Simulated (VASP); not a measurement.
Write the native input for VASP 6.6.1 that does the following.

- Task: single point
- Functional: PBE
- Potentials or basis: VASP PAW PBE potentials, release 64 (Sr_sv, Ta_pv, O)
- Cutoff: 600 eV
- k mesh: 2 × 3 × 3
- Occupations: gaussian, width 0.15 eV
- Spin: no spin polarisation
- Dipole correction: no
- Further INCAR settings: ALGO = Normal; EDIFF = 1e-06; NBANDS = 41

The structure of SrTa2O5 lies in POSCAR:

```
SrTa2O5
1.0
    7.7457683293      0.0000000000      0.0000000000
    0.0000000000      2.7625449595      2.6699271332
    0.0000000000     -2.7625449595      2.6699271332
Sr Ta O
1 2 5
Direct
    0.5000000000     -0.1480896763     -0.1480896763
    0.8094892248      0.3540730678      0.3540730678
    0.1905107752      0.3540730678      0.3540730678
    0.2815597734      0.3500674906      0.8363811116
    0.7184402266      0.8363811116      0.3500674906
    0.2815597734      0.8363811116      0.3500674906
    0.7184402266      0.3500674906      0.8363811116
    0.0000000000      0.1178666863      0.1178666863
```

The cell was generated, and may not be a known phase.

The input as run:

INCAR

```
ALGO = Normal
EDIFF = 1E-6
ENCUT = 600
GGA = PE
GGA_COMPAT = F
ISIF = 2
ISMEAR = 0
LASPH = T
LCHARG = T
LELF = T
LREAL = F
LVHAR = T
LWAVE = F
NBANDS = 41
NELM = 120
PREC = Accurate
SIGMA = 0.15
```

KPOINTS

```
k-points
0
Gamma
  2 3 3
```

Potentials or basis: VASP PAW PBE potentials, release 64 (Sr_sv, Ta_pv, O).

The run is started by

```bash
$ cat potpaw_PBE.64/Sr_sv/POTCAR potpaw_PBE.64/Ta_pv/POTCAR potpaw_PBE.64/O/POTCAR > POTCAR
$ mpirun -np 1 vasp_std > vasp.out
```

It gave:

```
Pressure               : 0.4 GPa
Largest force          : 0.157 eV/Å
Band gap on the k mesh : 0.68 eV (least direct gap 0.96 eV)
```

Caveat: the k points lie up to 0.55 Å⁻¹ apart; spin-orbit coupling is left out, which moves the levels of the heavy elements.

It took 100 s on 1 thread of Intel(R) Xeon(R) Processor (Emerald Rapids), with other jobs on the host, peak memory 0.26 GiB.
